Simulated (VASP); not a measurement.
Runs of VASP 6.6.1 on AlN. The structure is that of space group P6_3mc (No. 186), or close to it. The cells are those of the table. 

| cell | gap on the mesh (eV) | pressure (GPa) | largest force (eV/Å) |
| --- | --- | --- | --- |
| a = 3.018, b = 3.018, c = 4.978 Å, angles 90.0, 90.0, 120.0°, 4 atoms | (c) | 18.9 | 0.60 |
| a = 3.018, b = 3.018, c = 4.829 Å, angles 90.0, 90.0, 120.0°, 4 atoms | 4.99 | 26.5 | 0.19 |
| a = 3.064, b = 3.064, c = 4.903 Å, angles 90.0, 90.0, 120.0°, 4 atoms | (a) | 14.0 | 0.18 |
| a = 3.018, b = 3.018, c = 5.053 Å, angles 90.0, 90.0, 120.0°, 4 atoms | 4.66 | 15.6 | 0.73 |
| a = 3.158, b = 3.158, c = 5.127 Å, angles 90.0, 90.0, 120.0°, 4 atoms | 3.68 | (b) | 0.28 |

Alike in all rows: task single point; level PBE; potentials or basis VASP PAW PBE potentials, release 64 (Al, N); no spin polarisation; k mesh 12 × 12 × 6; cutoff (eV) 600; smearing gaussian 0.05 eV.

Estimate the missing entries.

(a) 4.57; (b) -7.2; (c) 4.78.

Caveats: the cell stands under pressure (at least some runs); the stress differs along the axes, from 7 to 25 GPa (at least some runs); the stress differs along the axes, from 0 to 23 GPa (at least some runs); the stress differs along the axes, from -11 to -5 GPa (at least some runs).

A k mesh can miss the band edges.

Timing: 5 timed runs behind this (PBE single point; inputs of 4 atoms) took 29 to 67 s of wall time each (median 40 s), on one MPI rank of Intel Xeon (Emerald Rapids) or Intel Xeon 8481C. Launch command: `mpirun -np 1 vasp_std > vasp.out`. The hosts were shared with other jobs.
